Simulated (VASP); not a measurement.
## Al4B3P: relaxation of cell and atoms with PBE

Crystal: Al4B3P.

```xyz
8
Lattice="5.1240 0.0000 0.0000 -2.5620 4.4375 0.0000 0.0000 0.0000 5.4696" Properties=species:S:1:pos:R:3 pbc="T T T"
Al    2.5620    0.0000    0.0000
Al   -1.2810    2.2188    0.0000
Al    1.2810    2.2188    0.0000
Al    0.0000    0.0000    0.0000
B     2.5620    0.0000    2.7348
B    -1.2810    2.2188    2.7348
B     1.2810    2.2188    2.7348
P     0.0000    0.0000    2.7348
```

The cell was generated, and may not be a known phase.

```json
{
 "Program": "VASP 6.6.1",
 "Task": "relaxation of cell and atoms",
 "Functional": "PBE",
 "Potentials or basis": "VASP PAW PBE potentials, release 64 (Al, B, P)",
 "Cutoff": "500 eV",
 "k mesh": "4 × 4 × 3",
 "Occupations": "gaussian, width 0.2 eV",
 "Spin": "no spin polarisation",
 "Dipole correction": "no",
 "Further INCAR settings": "ALGO = Normal; EDIFF = 1e-07; IBRION = 2; EDIFFG = -0.08; NSW = 36; ISIF = 3"
}
```

```json
{"Relaxed volume": "14.12 Å³/atom", "Relaxed cell": "a = 5.256 Å, b = 5.256 Å, c = 4.723 Å, α = 90.00°, β = 90.00°, γ = 120.00°", "Space group after relaxing (to 0.1 Å)": "P6/mmm (No. 191)", "Energy gained by relaxing": "174.2 meV/atom", "Ionic steps": "6", "Pressure after relaxing": "-0.1 GPa", "Band gap on the k mesh": "zero (bands 13 and 14 overlap by 2.27 eV)"}
```

Stress tensor (GPa, compression positive):
```
-0.25  0.00  0.00
 0.00 -0.25  0.00
 0.00  0.00  0.20
```

The path:
```
step  energy change (eV)  largest force (eV/Å)  pressure (GPa)  volume (Å³)
   1              0.0000                0.0000           -5.15       124.37
   2             -1.1073                0.0000           -2.20       115.22
   3             -1.3493                0.0000            3.65       108.84
   4             -1.3705                0.0000            1.84       110.40
   5             -1.3709                0.0000            2.16       110.11
   6             -1.3935                0.0000           -0.10       112.97
```

Final structure:
```
Al B P
1.0
     5.25551    0.00000    0.00000
    -2.62776    4.55141    0.00000
     0.00000    0.00000    4.72293
Al B P
4 3 1
Direct
  0.50000 0.00000 0.00000
  0.00000 0.50000 0.00000
  0.50000 0.50000 0.00000
  0.00000 0.00000 0.00000
  0.50000 0.00000 0.50000
  0.00000 0.50000 0.50000
  0.50000 0.50000 0.50000
  0.00000 0.00000 0.50000
```

Levels at points of the mesh, in eV from the Fermi level:
```tsv
k point	band 10	band 11	band 12	band 13	band 14	band 15	band 16	band 17	band 18
(0.00, 0.00, 0.00)	-1.20	-0.31	-0.31	-0.07	-0.07	0.20	1.07	1.78	1.78
(0.50, 0.00, 0.00)	-1.11	-0.97	-0.87	-0.51	-0.18	-0.11	0.25	2.38	2.38
```

Run time: 79 s on 1 thread of Intel Xeon 8481C (shared host), peak memory 0.24 GiB.

Caveat: the k points lie up to 0.44 Å⁻¹ apart in the final cell, too coarse for converged energies and pressures of a metal.
